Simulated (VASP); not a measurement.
Here is a VASP 6.6.1 calculation.

INCAR

```
SYSTEM = TmInO2
PREC = Accurate
ENCUT = 600
EDIFF = 1E-6
ISMEAR = 0
SIGMA = 0.1
LREAL = .False.
LASPH = .True.
NELM = 200
ALGO = Normal
ISIF = 2
LWAVE = .False.
LCHARG = .False.
GGA = PE
NBANDS = 25
GGA_COMPAT = .False.
LMAXMIX = 6
```

Contents of KPOINTS:

```
regular mesh
0
Gamma
  12 12 12
  0 0 0
```

Contents of POSCAR:

```
TmInO2
1.0
    1.6880988103      0.9746243026      6.7641346648
   -1.6880988103      0.9746243026      6.7641346648
    0.0000000000     -1.9492486052      6.7641346648
Tm In O
1 1 2
Direct
    0.0000000000      0.0000000000      0.0000000000
    0.5000000000      0.5000000000      0.5000000000
    0.3872213866      0.3872213866      0.3872213866
    0.6127786134      0.6127786134      0.6127786134
```

Potentials or basis: VASP PAW PBE potentials, release 64 (Tm_3, In_d, O), 4f in core.

The run is started by

```sh
$ cat potpaw_PBE.64/Tm_3/POTCAR potpaw_PBE.64/In_d/POTCAR potpaw_PBE.64/O/POTCAR > POTCAR
$ mpirun -np 1 vasp_std > vasp.out
```

(1) Estimate the largest force.

(2) Predict the pressure.

(3) Predict the band gap on the k mesh.

Results:

(1) 0.100 eV/Å.

(2) 0.9 GPa.

(3) zero (bands 17 and 18 overlap by 0.79 eV).

Caveat: spin-orbit coupling is left out, which moves the levels of the heavy elements; the 4f electrons are frozen in the core, so they carry no moment and show no levels; the run has no spin polarisation.

Time and hardware: the PBE single point behind this (4 atoms in its input) needed 21 min (wall time) on one MPI rank of AMD EPYC 7R43 (Zen 3). The host was shared with other jobs.
